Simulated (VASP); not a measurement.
# LiH3O2 (C2/m) in VASP: electric field gradients with r2SCAN

Aim: the electric field gradients of LiH3O2 with r2SCAN.

Everything below comes from runs of VASP 6.6.1. Logs are shortened: lines on timing, memory, paths and dates and some standing lists are left out, and cuts for length are marked.

## 1. The cell of the first run

Symmetry: C2/m, No. 12, monoclinic system. Conventional cell: a = 7.370 Å, b = 8.260 Å, c = 3.190 Å, α = 90.00°, β = 110.30°, γ = 90.00°. Li (site symmetry 2) has 4 O at 1.96 to 1.97 Å and 8 H at 2.37 to 2.68 Å and 1 Li at 2.54 Å within 2.7 Å. H (site symmetry 1) has 1 O at 1.02 Å within 1.4 Å. Within 1.3 Å of H (site symmetry m) lie 1 O at 0.97 Å. O (site symmetry 2) has 2 H at 1.02 Å within 1.4 Å. Within 1.3 Å of O (site symmetry m) lie 1 H at 0.97 Å.

## 2. Electric field gradients, r2SCAN

Contents of POSCAR:

```
LiH3O2
1.0
    3.6850000000     -4.1300000000      0.0000000000
    3.6850000000      4.1300000000      0.0000000000
   -1.1067200000      0.0000000000      2.9918700000
Li H O
2 6 4
Direct
    0.6535089441      0.3464910559      0.5000000000
    0.3464910559      0.6535089441      0.5000000000
    0.9818946142      0.2449855371      0.1397089603
    0.7550144629      0.0181053858      0.8602910397
    0.0181053858      0.7550144629      0.8602910397
    0.2449855371      0.9818946142      0.1397089603
    0.2628713119      0.2628713119      0.6716599482
    0.7371286881      0.7371286881      0.3283400518
    0.7923538395      0.2076461605      0.0000000000
    0.2076461605      0.7923538395      0.0000000000
    0.2841059887      0.2841059887      0.3866391453
    0.7158940113      0.7158940113      0.6133608547
```

Contents of INCAR.step1:

```
SYSTEM = LiH3O2
PREC = Accurate ; ENCUT = 520
ISMEAR = -1 ; SIGMA = 0.02
LREAL = .FALSE. ; LASPH = .TRUE.
NELM = 60 ; NBANDS = 30
GGA = PE ; ALGO = Normal
EDIFF = 1E-4 ; LWAVE = .TRUE.
LCHARG = .FALSE.
```

Contents of INCAR.step2:

```
SYSTEM = LiH3O2
PREC = Accurate ; ENCUT = 520
EDIFF = 1E-8 ; ISMEAR = -1
SIGMA = 0.02 ; LREAL = .FALSE.
LASPH = .TRUE. ; NELM = 60
ALGO = Normal ; ISIF = 2
LWAVE = .FALSE. ; LCHARG = .FALSE.
METAGGA = R2SCAN ; LMIXTAU = .TRUE.
LEFG = .TRUE. ; NBANDS = 30
ISTART = 1
```

Contents of KPOINTS:

```
Automatic mesh
0
G
  4 4 7
  0 0 0
```

Potentials or basis: VASP PAW PBE potentials, release 64 (Li_sv, H, O).

Launch:

```console
$ cat potpaw_PBE.64/Li_sv/POTCAR potpaw_PBE.64/H/POTCAR potpaw_PBE.64/O/POTCAR > POTCAR
$ cp INCAR.step1 INCAR
$ mpirun -np 1 vasp_std > vasp.out
$ cp INCAR.step2 INCAR
$ mpirun -np 1 vasp_std > vasp.out
```

OUTCAR:

```text
SYSTEM = LiH3O2
   PREC = Accurate
   ENCUT = 520
   EDIFF = 1E-8
   ISMEAR = -1
   LREAL = .FALSE.
   LASPH = .TRUE.
   NELM = 60
   ISIF = 2
   METAGGA = R2SCAN
   ISTART = 1

 ion  position               nearest neighbor table
   1  0.654  0.346  0.500-   9 1.96   9 1.96  12 1.97  11 1.97   2 2.54
   2  0.346  0.654  0.500-  10 1.96  10 1.96  12 1.97  11 1.97   1 2.54
   3  0.982  0.245  0.140-   9 1.02
   4  0.755  0.018  0.860-   9 1.02
   5  0.018  0.755  0.860-  10 1.02
   6  0.245  0.982  0.140-  10 1.02
   7  0.263  0.263  0.672-  11 0.97
   8  0.737  0.737  0.328-  12 0.97
   9  0.792  0.208  0.000-   3 1.02   4 1.02   1 1.96   1 1.96
  10  0.208  0.792  0.000-   5 1.02   6 1.02   2 1.96   2 1.96
  11  0.284  0.284  0.387-   7 0.97   2 1.97   1 1.97
  12  0.716  0.716  0.613-   8 0.97   2 1.97   1 1.97

  LATTYP: Found a base centered monoclinic cell.
 ALAT       =     7.3700000000
 B/A-ratio  =     1.1207598372
 C/A-ratio  =     0.4328361453
 COS(beta)  =    -0.3469339092

  Lattice vectors:

 A1 = (   3.6850000000,  -4.1300000000,   0.0000000000)
 A2 = (   3.6850000000,   4.1300000000,   0.0000000000)
 A3 = (  -1.1067200000,   0.0000000000,   2.9918700000)

Analysis of symmetry for initial positions (statically):
=====================================================================
 Subroutine PRICEL returns:
 Original cell was already a primitive cell.

 Routine SETGRP: Setting up the symmetry group for a
 base centered monoclinic supercell.

 Subroutine GETGRP returns: Found  4 space group operations
 (whereof  4 operations were pure point group operations)
 out of a pool of  4 trial point group operations.

The static configuration has the point symmetry C_2h.

Analysis of symmetry for dynamics (positions and initial velocities):
=====================================================================
 Subroutine PRICEL returns:
 Original cell was already a primitive cell.

 Routine SETGRP: Setting up the symmetry group for a
 base centered monoclinic supercell.

 Subroutine GETGRP returns: Found  4 space group operations
 (whereof  4 operations were pure point group operations)
 out of a pool of  4 trial point group operations.

The dynamic configuration has the point symmetry C_2h.

 Subroutine INISYM returns: Found  4 space group operations
 (whereof  4 operations are pure point group operations),
 and found     1 'primitive' translations

----------------------------------------------------------------------------------------

                                     Primitive cell

  volume of cell :      91.0668

  direct lattice vectors                    reciprocal lattice vectors
     3.685000000 -4.130000000  0.000000000     0.135685210 -0.121065375  0.050191197
     3.685000000  4.130000000  0.000000000     0.135685210  0.121065375  0.050191197
    -1.106720000  0.000000000  2.991870000     0.000000000  0.000000000  0.334239121

  length of vectors
     5.534990967  5.534990967  3.190002391     0.188643732  0.188643732  0.334239121

  position of ions in fractional coordinates (direct lattice)
     0.653508944  0.346491056  0.500000000
     0.346491056  0.653508944  0.500000000
     0.981894614  0.244985537  0.139708960
     0.755014463  0.018105386  0.860291040
     0.018105386  0.755014463  0.860291040
     0.244985537  0.981894614  0.139708960
     0.262871312  0.262871312  0.671659948
     0.737128688  0.737128688  0.328340052
     0.792353840  0.207646160  0.000000000
     0.207646160  0.792353840  0.000000000
[... 105 lines left out ...]
   EFERMI_NEDOS =   21; number of points for ismear=-14 and -15
   IALGO  =     38    algorithm
   IMIX   =      4    mixing-type and parameters
     AMIX     =   0.40;   BMIX     =  1.00
     AMIX_MAG =   1.60;   BMIX_MAG =  1.00
  volume/ion in A,a.u.               =       7.59        51.21
  Fermi-wavevector in a.u.,A,eV,Ry     =   1.201496  2.270498 19.641263  1.443592
  Thomas-Fermi vector in A             =   2.337303
   LORBIT       =      0    0 simple, 1 ext, 2 COOP (PROOUT), +10 PAW based schemes
   METAGGA = R2SCAN    functional components
   LHFCALC =     F    Hartree Fock is set to
   AEXX    =    0.0000 exact exchange contribution
   IVDW    =     0    specifies the selected vdW correction
   LEPSILON=     F    determine dielectric tensor
   LRPA    =     F    only Hartree local field effects (RPA)
 non-spin polarized calculation
  energy-cutoff  :      520.00
  volume of cell :       91.07
 maximum number of plane-waves:      2469
 NGX is ok and might be reduce to    42
   NGX = 21   NGY = 21   NGZ = 11

 number of electron      36.0000012 magnetization

 Free energy of the ion-electron system (eV)
  ---------------------------------------------------
  ext. energy  EPLUGINS =         0.00000000
  ---------------------------------------------------
  free energy    TOTEN  =       -65.85286241 eV

  energy without entropy =      -65.85286241  energy(sigma->0) =      -65.85286241

 E-fermi :  -1.1386     XC(G=0):  -9.1304

 val. band max:       -1.7260660200   @ k =   0.5000   0.5000   0.4286
 cond. band min:       3.6908835052   @ k =   0.0000   0.0000   0.0000
 fundamental gap:      5.4169495253
 Fermi energy:        -1.1385813238

 k-point     1 :       0.0000    0.0000    0.0000
  band No.  band energies     occupation
      1     -44.8799      2.00000
      2     -44.8545      2.00000
      3     -21.5489      2.00000
      4     -21.1434      2.00000
      5     -19.7623      2.00000
      6     -19.5340      2.00000
[... 781 lines left out ...]
     29      13.3821      0.00000
     30      13.5745      0.00000

 [... further k-points ...]

------------------------ aborting loop because EDIFF is reached ----------------------------------------

  FORCE on cell =-STRESS in cart. coord.  units (eV):
  Direction    XX          YY          ZZ          XY          YZ          ZX
  --------------------------------------------------------------------------------------
  -------------------------------------------------------------------------------------
  Total       -1.1081887     -1.1699197     -1.1030918      0.0000000      0.0000000     -0.1109767
  in kB      -19.4968319    -20.5828918    -19.4071594      0.0000000      0.0000000     -1.9524598
  external PRESSURE =     -19.8289611 kB  Pullay stress =       0.0000000 kB

 VOLUME and BASIS-vectors are now :
 -----------------------------------------------------------------------------
  energy-cutoff  :      520.00
  volume of cell :       91.07
      direct lattice vectors                 reciprocal lattice vectors
     3.685000000 -4.130000000  0.000000000     0.135685210 -0.121065375  0.050191197
     3.685000000  4.130000000  0.000000000     0.135685210  0.121065375  0.050191197
    -1.106720000  0.000000000  2.991870000     0.000000000  0.000000000  0.334239121

 POSITION                                       TOTAL-FORCE (eV/Angst)
 -----------------------------------------------------------------------------------
      3.13164     -1.26798      1.49594         0.000000     -0.019512     -0.000000
      3.13164      1.26798      1.49594         0.000000      0.019512     -0.000000
      4.36643     -3.04343      0.41799        -0.165104      0.187521     -0.103121
      1.89685     -3.04343      2.57388         0.165104      0.187521      0.103121
      1.89685      3.04343      2.57388         0.165104     -0.187521      0.103121
      4.36643      3.04343      0.41799        -0.165104     -0.187521     -0.103121
      1.19402      0.00000      2.00952         0.099253      0.000000     -0.166994
      5.06926      0.00000      0.98235        -0.099253      0.000000      0.166994
      3.68500     -2.41484      0.00000         0.000000     -0.400077     -0.000000
      3.68500      2.41484      0.00000         0.000000      0.400077     -0.000000
      1.66596      0.00000      1.15677        -0.107607      0.000000      0.179167
      4.59732      0.00000      1.83510         0.107607      0.000000     -0.179167
 -----------------------------------------------------------------------------------
    total drift:                               -0.000000     -0.000000     -0.000000

  FREE ENERGIE OF THE ION-ELECTRON SYSTEM (eV)
  ---------------------------------------------------
  free  energy   TOTEN  =       -65.8528624089 eV

  energy  without entropy=      -65.8528624089  energy(sigma->0) =      -65.85286241

 Electric field gradients (V/A^2)
---------------------------------------------------------------------
 ion       V_xx      V_yy      V_zz      V_xy      V_xz      V_yz
---------------------------------------------------------------------
   1      -0.027    -0.221     0.249    -0.000    -0.067    -0.000
   2      -0.027    -0.221     0.249    -0.000    -0.067    -0.000
   3       4.789     1.580    -6.369   -13.423    10.727    -7.936
   4       4.789     1.580    -6.369    13.423    10.727     7.936
   5       4.789     1.580    -6.369   -13.423    10.727    -7.936
   6       4.789     1.580    -6.369    13.423    10.727     7.936
   7      -5.804   -20.835    26.639    -0.000   -26.369     0.000
   8      -5.804   -20.835    26.639     0.000   -26.369    -0.000
   9      44.990     9.449   -54.439    -0.000    92.870    -0.000
  10      44.990     9.449   -54.439    -0.000    92.870    -0.000
  11     -25.013   -64.398    89.411    -0.000   -78.076    -0.000
  12     -25.013   -64.398    89.411     0.000   -78.076    -0.000
---------------------------------------------------------------------

 Electric field gradients after diagonalization (V/A^2)
 (convention: |V_zz| > |V_xx| > |V_yy|)
----------------------------------------------------------------------
 ion       V_xx      V_yy      V_zz     asymmetry (V_yy - V_xx)/ V_zz
----------------------------------------------------------------------
   1      -0.221    -0.043     0.264       0.677
   2      -0.221    -0.043     0.264       0.677
   3     -12.889    -9.884    22.773       0.132
   4     -12.889    -9.884    22.773       0.132
   5     -12.889    -9.884    22.773       0.132
   6     -12.889    -9.884    22.773       0.132
   7     -20.835   -20.541    41.376       0.007
   8     -20.835   -20.541    41.376       0.007
   9     100.614     9.449  -110.063       0.828
  10     100.614     9.449  -110.063       0.828
  11     -64.595   -64.398   128.993       0.002
  12     -64.595   -64.398   128.993       0.002
----------------------------------------------------------------------

           NMR quadrupolar parameters

 Cq : quadrupolar parameter    Cq=e*Q*V_zz/h
 eta: asymmetry parameters     (V_yy - V_xx)/ V_zz
 Q  : nuclear electric quadrupole moment in mb (millibarn)
----------------------------------------------------------------------
 ion       Cq(MHz)       eta       Q (mb)
----------------------------------------------------------------------
   1       0.001       0.677       1.000
   2       0.001       0.677       1.000
   3       0.055       0.132       1.000
   4       0.055       0.132       1.000
   5       0.055       0.132       1.000
   6       0.055       0.132       1.000
   7       0.100       0.007       1.000
   8       0.100       0.007       1.000
   9      -0.266       0.828       1.000
  10      -0.266       0.828       1.000
  11       0.312       0.002       1.000
  12       0.312       0.002       1.000
----------------------------------------------------------------------
```

Wall time 8 min (1 thread of AMD EPYC 9R45 (Zen 5), shared host); peak memory 0.22 GiB.

What came out:

- Free energy: -65.8529 eV
- Largest force: 0.400 eV/Å
- Band gap on the k mesh: 5.42 eV (least direct gap 5.58 eV)
- Largest electric field gradient by atom: Li +0.3; H +22.8, +41.4 (each value once); O -110.1, +129.0 (each value once) V/Å²

Forces on the atoms (eV/Å):
```
Li   0.000 -0.020  0.000
Li   0.000  0.020  0.000
H   -0.165  0.188 -0.103
H    0.165  0.188  0.103
H    0.165 -0.188  0.103
H   -0.165 -0.188 -0.103
H    0.099  0.000 -0.167
H   -0.099  0.000  0.167
O    0.000 -0.400  0.000
O    0.000  0.400  0.000
O   -0.108  0.000  0.179
O    0.108  0.000 -0.179
```

Electric field gradients, principal values (V/Å²):
```tsv
atom	least	middle	greatest (by size)
1 Li	-0.043	-0.221	0.264
2 Li	-0.043	-0.221	0.264
3 H	-9.884	-12.889	22.773
4 H	-9.884	-12.889	22.773
5 H	-9.884	-12.889	22.773
6 H	-9.884	-12.889	22.773
7 H	-20.541	-20.835	41.376
8 H	-20.541	-20.835	41.376
9 O	9.449	100.614	-110.063
10 O	9.449	100.614	-110.063
11 O	-64.398	-64.595	128.993
12 O	-64.398	-64.595	128.993
```

Caveat: the cutoff is under 1.25 times the usual one of these potentials, so pressure, stress and relaxed cells hold a basis-set (Pulay) error; without QUAD_EFG the Cq values of the log hold for a quadrupole moment of 1 mb, not for the nuclei; the PAW data sets were made with another functional, which shifts forces and pressure a little. A k mesh can miss the band edges.
